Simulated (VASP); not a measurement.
Write the native input for VASP 6.6.1 that does the following.

| Quantity | Value |
| --- | --- |
| Task | single point |
| Functional | PBE |
| Potentials or basis | VASP PAW PBE potentials, release 64 (B, P) |
| Cutoff | 520 eV |
| k mesh | 8 × 6 × 1 |
| Occupations | gaussian, width 0.05 eV |
| Spin | no spin polarisation |
| Dipole correction | yes |
| Further INCAR settings | ALGO = Normal; EDIFF = 1e-06; NBANDS = 41 |

The structure of BP lies in POSCAR:

```
BP
1.0
    3.2161364111      0.0000000000      0.0000000000
    0.0000000000      4.5483037310      0.0000000000
    0.0000000000      0.0000000000     24.6484092332
B P
7 7
Direct
    0.5000000000      0.5000000000      0.3042792713
    0.0000000000      0.0000000000      0.3695195142
    0.5000000000      0.5000000000      0.4347597571
    0.0000000000      0.0000000000      0.5000000000
    0.5000000000      0.5000000000      0.5652402429
    0.0000000000      0.0000000000      0.6304804858
    0.5000000000      0.5000000000      0.6957207287
    0.0000000000      0.2500000000      0.3042792713
    0.5000000000      0.7500000000      0.3695195142
    0.0000000000      0.2500000000      0.4347597571
    0.5000000000      0.7500000000      0.5000000000
    0.0000000000      0.2500000000      0.5652402429
    0.5000000000      0.7500000000      0.6304804858
    0.0000000000      0.2500000000      0.6957207287
```

One way to write it, as run:

INCAR

```
SYSTEM = BP
PREC = Accurate ; ENCUT = 520
EDIFF = 1E-6 ; ISMEAR = 0
SIGMA = 0.05 ; LREAL = .FALSE.
LASPH = .TRUE. ; NELM = 60
ALGO = Normal ; ISIF = 2
LWAVE = .FALSE. ; LCHARG = .FALSE.
LDIPOL = .TRUE. ; IDIPOL = 3
DIPOL = 0.5 0.5 0.500 ; GGA = PE
NBANDS = 41
```

KPOINTS

```
Automatic mesh
0
G
  8 6 1
  0 0 0
```

Potentials or basis: VASP PAW PBE potentials, release 64 (B, P).

Command:

```sh
$ cat potpaw_PBE.64/B/POTCAR potpaw_PBE.64/P/POTCAR > POTCAR
$ mpirun -np 1 vasp_std > vasp.out
```

Results of the run:

```yaml
Largest_force: 3.040 eV/Å
Band_gap_on_the_k_mesh: zero (bands 28 and 29 overlap by 0.04 eV)
```

Wall time 6.4 min on 1 thread of AMD EPYC 7R13 Processor (Zen 3), with other jobs on the host, peak memory 0.51 GiB.
